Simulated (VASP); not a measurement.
# CaAs2 (Fm-3m) in VASP: single point with r2SCAN

Aim: the single point of CaAs2 with r2SCAN.

Everything below comes from runs of VASP 6.6.1. Logs are shortened: lines on timing, memory, paths and dates and some standing lists are left out, and cuts for length are marked.

## 1. The cell of the first run

Symmetry: Fm-3m, No. 225, cubic system. Conventional cell: a = 6.247 Å, b = 6.247 Å, c = 6.247 Å, α = 90.00°, β = 90.00°, γ = 90.00°. Ca (site symmetry m-3m) has 8 As at 2.70 Å within 3.6 Å. As (site symmetry -43m) has 4 Ca at 2.70 Å and 6 As at 3.12 Å within 3.6 Å.

## 2. Single point, r2SCAN

POSCAR reads:

```
CaAs2
1.0
    0.0000000000      3.1234530000      3.1234530000
    3.1234530000      0.0000000000      3.1234530000
    3.1234530000      3.1234530000      0.0000000000
Ca As
1 2
Direct
    0.0000000000      0.0000000000      0.0000000000
    0.2500000000      0.2500000000      0.2500000000
    0.7500000000      0.7500000000      0.7500000000
```

INCAR.step1 reads:

```
  PREC = Accurate
  ENCUT = 550
  ISMEAR = -1
  SIGMA = 0.1
  LREAL = False
  LASPH = True
  NELM = 120
  NBANDS = 17
  GGA = PE
  ALGO = Normal
  EDIFF = 1E-5
  LWAVE = True
  LCHARG = False
  GGA_COMPAT = False
```

INCAR.step2 reads:

```
  PREC = Accurate
  ENCUT = 550
  EDIFF = 1E-6
  ISMEAR = -1
  SIGMA = 0.1
  LREAL = False
  LASPH = True
  NELM = 120
  ALGO = Normal
  ISIF = 2
  LWAVE = False
  LCHARG = False
  METAGGA = R2SCAN
  LMIXTAU = True
  NBANDS = 17
  ISTART = 1
  GGA_COMPAT = False
```

KPOINTS reads:

```
regular mesh
0
Gamma
  9 9 9
```

Potentials or basis: VASP PAW PBE potentials, release 64 (Ca_sv, As).

Run with:

```console
$ cat potpaw_PBE.64/Ca_sv/POTCAR potpaw_PBE.64/As/POTCAR > POTCAR
$ cp INCAR.step1 INCAR
$ mpirun -np 1 vasp_std > vasp.out
$ cp INCAR.step2 INCAR
$ mpirun -np 1 vasp_std > vasp.out
```

OUTCAR:

```text
PREC = Accurate
   ENCUT = 550
   EDIFF = 1E-6
   ISMEAR = -1
   LREAL = False
   LASPH = True
   NELM = 120
   ISIF = 2
   METAGGA = R2SCAN
   ISTART = 1

 ion  position               nearest neighbor table
   1  0.000  0.000  0.000-   3 2.70   3 2.70   3 2.70   2 2.70   3 2.70   2 2.70   2 2.70   2 2.70

   2  0.250  0.250  0.250-   1 2.70   1 2.70   1 2.70   1 2.70
   3  0.750  0.750  0.750-   1 2.70   1 2.70   1 2.70   1 2.70

  LATTYP: Found a face centered cubic cell.
 ALAT       =     6.2469060000

  Lattice vectors:

 A1 = (   0.0000000000,   3.1234530000,   3.1234530000)
 A2 = (   3.1234530000,   0.0000000000,   3.1234530000)
 A3 = (   3.1234530000,   3.1234530000,   0.0000000000)

Analysis of symmetry for initial positions (statically):
=====================================================================
 Subroutine PRICEL returns:
 Original cell was already a primitive cell.

 Routine SETGRP: Setting up the symmetry group for a
 face centered cubic supercell.

 Subroutine GETGRP returns: Found 48 space group operations
 (whereof 48 operations were pure point group operations)
 out of a pool of 48 trial point group operations.

The static configuration has the point symmetry O_h .

Analysis of symmetry for dynamics (positions and initial velocities):
=====================================================================
 Subroutine PRICEL returns:
 Original cell was already a primitive cell.

 Routine SETGRP: Setting up the symmetry group for a
 face centered cubic supercell.

 Subroutine GETGRP returns: Found 48 space group operations
 (whereof 48 operations were pure point group operations)
 out of a pool of 48 trial point group operations.

The dynamic configuration has the point symmetry O_h .

 Subroutine INISYM returns: Found 48 space group operations
 (whereof 48 operations are pure point group operations),
 and found     1 'primitive' translations

----------------------------------------------------------------------------------------

                                     Primitive cell

  volume of cell :      60.9446

  direct lattice vectors                    reciprocal lattice vectors
     0.000000000  3.123453000  3.123453000    -0.160079246  0.160079246  0.160079246
     3.123453000  0.000000000  3.123453000     0.160079246 -0.160079246  0.160079246
     3.123453000  3.123453000  0.000000000     0.160079246  0.160079246 -0.160079246

  length of vectors
     4.417229594  4.417229594  4.417229594     0.277265387  0.277265387  0.277265387

  position of ions in fractional coordinates (direct lattice)
     0.000000000  0.000000000  0.000000000
     0.250000000  0.250000000  0.250000000
     0.750000000  0.750000000  0.750000000

  ion indices of the primitive-cell ions
   primitive index   ion index
                 1           1
                 2           2
                 3           3

----------------------------------------------------------------------------------------

 KPOINTS: regular mesh

Automatic generation of k-mesh.
 Grid dimensions read from file:
 generate k-points for:    9    9    9

 Generating k-lattice:

  Cartesian coordinates                     Fractional coordinates (reciprocal lattice)
    -0.017786583  0.017786583  0.017786583     0.111111111  0.000000000  0.000000000
     0.017786583 -0.017786583  0.017786583     0.000000000  0.111111111  0.000000000
     0.017786583  0.017786583 -0.017786583     0.000000000  0.000000000  0.111111111

  Length of vectors
     0.030807265  0.030807265  0.030807265

  Shift w.r.t. Gamma in fractional coordinates (k-lattice)
     0.000000000  0.000000000  0.000000000

 Subroutine IBZKPT returns following result:
 ===========================================

 Found     35 irreducible k-points:

 Following reciprocal coordinates:
            Coordinates               Weight
  0.000000  0.000000  0.000000      1.000000
  0.111111  0.000000  0.000000      8.000000
  0.222222  0.000000  0.000000      8.000000
  0.333333  0.000000  0.000000      8.000000
  0.444444  0.000000  0.000000      8.000000
  0.111111  0.111111  0.000000      6.000000
[... 16 lines left out ...]
 -0.333333  0.333333  0.000000     12.000000
  0.444444  0.444444  0.000000      6.000000
 [... further k-points ...]
   k-points           NKPTS =     35   k-points in BZ     NKDIM =     35   number of bands    NBANDS=     17
   number of dos      NEDOS =    301   number of ions     NIONS =      3
   total plane-waves  NPLWV =  46656
   dimension x,y,z NGX =    36 NGY =   36 NGZ =   36
   dimension x,y,z NGXF=    72 NGYF=   72 NGZF=   72
   ions per type =               1   2
   NGX,Y,Z   is equivalent  to a cutoff of  13.55, 13.55, 13.55 a.u.
   NGXF,Y,Z  is equivalent  to a cutoff of  27.10, 27.10, 27.10 a.u.
 SYSTEM =  unknown system
   PREC   = accura    normal or accurate (medium, high low for compatibility)
   ISTART =      1    job   : 0-new  1-cont  2-samecut
   ICHARG =      0    charge: 1-file 2-atom 10-const
   ISPIN  =      1    spin polarized calculation?
   LNONCOLLINEAR =      F non collinear calculations
   LSORBIT =      F    spin-orbit coupling
   LASPH  =      T    aspherical Exc in radial PAW
   ENCUT  =  550.0 eV  40.42 Ry    6.36 a.u.   8.45  8.45  8.45*2*pi/ulx,y,z
   NELM   =    120;   NELMIN=  2; NELMDL=  0     # of ELM steps
   EDIFF  = 0.1E-05   stopping-criterion for ELM
   LREAL  =      F    real-space projection
   EDIFFG = 0.1E-04   stopping-criterion for IOM
   NSW    =      0    number of steps for IOM
   IBRION =     -1    ionic relax: 0-MD 1-quasi-New 2-CG
   NFREE  =      0    steps in history (QN), initial steepest desc. (CG)
   ISIF   =      2    stress and relaxation
   ISYM   =      2    0-nonsym 1-usesym 2-fastsym
   POTIM  = 0.5000    time-step for ionic-motion
   TEBEG  =    0.0;   TEEND  =   0.0 temperature during run
   PSTRESS=    0.0 pullay stress
   NELECT =      20.0000    total number of electrons
   NUPDOWN=      -1.0000    fix difference up-down
   EMIN   =  10.00;   EMAX   =-10.00  energy-range for DOS
   EFERMI =   0.00;   METHOD = LEGACY
   ISMEAR =    -1;   SIGMA  =   0.10  broadening in eV -4-tet -1-fermi 0-gaus
   EFERMI_NEDOS =   21; number of points for ismear=-14 and -15
   IALGO  =     38    algorithm
   IMIX   =      4    mixing-type and parameters
     AMIX     =   0.40;   BMIX     =  1.00
     AMIX_MAG =   1.60;   BMIX_MAG =  1.00
  volume/ion in A,a.u.               =      20.31       137.09
  Fermi-wavevector in a.u.,A,eV,Ry     =   1.129206  2.133890 17.348874  1.275106
  Thomas-Fermi vector in A             =   2.265899
   LORBIT       =      0    0 simple, 1 ext, 2 COOP (PROOUT), +10 PAW based schemes
   METAGGA = R2SCAN    functional components
   LHFCALC =     F    Hartree Fock is set to
   AEXX    =    0.0000 exact exchange contribution
   IVDW    =     0    specifies the selected vdW correction
   LEPSILON=     F    determine dielectric tensor
   LRPA    =     F    only Hartree local field effects (RPA)
 non-spin polarized calculation
  energy-cutoff  :      550.00
  volume of cell :       60.94
 maximum number of plane-waves:      1820
 NGX is ok and might be reduce to    36

 number of electron      20.0000000 magnetization

 Free energy of the ion-electron system (eV)
  ---------------------------------------------------
  ext. energy  EPLUGINS =         0.00000000
  ---------------------------------------------------
  free energy    TOTEN  =       -36.46418292 eV

  energy without entropy =      -36.42543132  energy(sigma->0) =      -36.44480712

 E-fermi :   5.0546     XC(G=0): -10.7406

 val. band max:        5.0445107692   @ k =   0.3333   0.2222   0.0000
 cond. band min:       5.1075255946   @ k =   0.1111   0.1111   0.0000
 fundamental gap:      0.0630148254
 Fermi energy:         5.0545974305

 k-point     1 :       0.0000    0.0000    0.0000
  band No.  band energies     occupation
      1     -36.4425      2.00000
      2     -16.7536      2.00000
      3     -16.7536      2.00000
      4     -16.7536      2.00000
      5      -8.3434      2.00000
      6      -3.1884      2.00000
[... 9 lines left out ...]
     16      11.4045      0.00000
     17      11.4045      0.00000

 k-point     2 :       0.1111    0.0000    0.0000
  band No.  band energies     occupation
      1     -36.4417      2.00000
      2     -16.7751      2.00000
      3     -16.7561      2.00000
      4     -16.7561      2.00000
      5      -8.2011      2.00000
      6      -3.5103      2.00000
[... 9 lines left out ...]
     16      11.3888      0.00000
     17      11.3888      0.00000

 k-point     3 :       0.2222    0.0000    0.0000
  band No.  band energies     occupation
      1     -36.4394      2.00000
      2     -16.8284      2.00000
      3     -16.7623      2.00000
      4     -16.7623      2.00000
      5      -7.8028      2.00000
      6      -4.2085      2.00000
[... 9 lines left out ...]
     16      11.7730      0.00000
     17      11.7730      0.00000

 k-point     4 :       0.3333    0.0000    0.0000
  band No.  band energies     occupation
      1     -36.4369      2.00000
      2     -16.8867      2.00000
      3     -16.7693      2.00000
      4     -16.7693      2.00000
      5      -7.2268      2.00000
      6      -4.9674      2.00000
[... 9 lines left out ...]
     16      12.7006      0.00000
     17      12.7006      0.00000
[... 343 lines left out ...]
      1     -36.4328      2.00000
      2     -16.9083      2.00000
      3     -16.8345      2.00000
      4     -16.7954      2.00000
      5      -6.0860      2.00000
      6      -5.5565      2.00000
[... 9 lines left out ...]
     16      12.0715      0.00000
     17      12.2286      0.00000

 k-point    23 :      -0.3333    0.3333    0.0000
  band No.  band energies     occupation
      1     -36.4331      2.00000
      2     -16.8770      2.00000
      3     -16.8659      2.00000
      4     -16.7884      2.00000
      5      -5.9849      2.00000
      6      -5.7758      2.00000
[... 9 lines left out ...]
     16      12.2792      0.00000
     17      12.3168      0.00000

 k-point    24 :       0.4444    0.4444    0.0000
  band No.  band energies     occupation
      1     -36.4328      2.00000
      2     -16.9337      2.00000
      3     -16.8028      2.00000
      4     -16.8028      2.00000
      5      -6.2544      2.00000
      6      -5.2512      2.00000
[... 9 lines left out ...]
     16      12.2222      0.00000
     17      12.2222      0.00000

 [... further k-points ...]

------------------------ aborting loop because EDIFF is reached ----------------------------------------

  FORCE on cell =-STRESS in cart. coord.  units (eV):
  Direction    XX          YY          ZZ          XY          YZ          ZX
  --------------------------------------------------------------------------------------
  -------------------------------------------------------------------------------------
  Total        6.8790341      6.8790341      6.8790341      0.0000000      0.0000000      0.0000000
  in kB      180.8435902    180.8435902    180.8435902      0.0000000      0.0000000      0.0000000
  external PRESSURE =     180.8435902 kB  Pullay stress =       0.0000000 kB

 VOLUME and BASIS-vectors are now :
 -----------------------------------------------------------------------------
  energy-cutoff  :      550.00
  volume of cell :       60.94
      direct lattice vectors                 reciprocal lattice vectors
     0.000000000  3.123453000  3.123453000    -0.160079246  0.160079246  0.160079246
     3.123453000  0.000000000  3.123453000     0.160079246 -0.160079246  0.160079246
     3.123453000  3.123453000  0.000000000     0.160079246  0.160079246 -0.160079246

 POSITION                                       TOTAL-FORCE (eV/Angst)
 -----------------------------------------------------------------------------------
      0.00000      0.00000      0.00000        -0.000000      0.000000      0.000000
      1.56173      1.56173      1.56173        -0.000000     -0.000000     -0.000000
      4.68518      4.68518      4.68518         0.000000      0.000000      0.000000
 -----------------------------------------------------------------------------------
    total drift:                               -0.000000      0.000000      0.000000

  FREE ENERGIE OF THE ION-ELECTRON SYSTEM (eV)
  ---------------------------------------------------
  free  energy   TOTEN  =       -36.4641829218 eV

  energy  without entropy=      -36.4254313156  energy(sigma->0) =      -36.44480712
```

Wall time 3 min (1 thread of Intel Xeon (Emerald Rapids), shared host); peak memory 0.23 GiB.

Results:

- Free energy: -36.4642 eV
- Pressure: 18.1 GPa
- Band gap on the k mesh: zero (bands 10 and 11 overlap by 2.80 eV)

Levels at points of the mesh, in eV from the Fermi level:
| k point | band 6 | band 7 | band 8 | band 9 | band 10 | band 11 | band 12 | band 13 | band 14 | band 15 |
| --- | --- | --- | --- | --- | --- | --- | --- | --- | --- | --- |
| (0.00, 0.00, 0.00) | -8.24 | -3.63 | -3.63 | -3.63 | 1.82 | 1.82 | 1.82 | 3.17 | 3.17 | 6.35 |

Caveat: the cell stands under pressure; the PAW data sets were made with another functional, which shifts forces and pressure a little.

The gap in the log of VASP goes by the Fermi energy; the results here count the filled bands.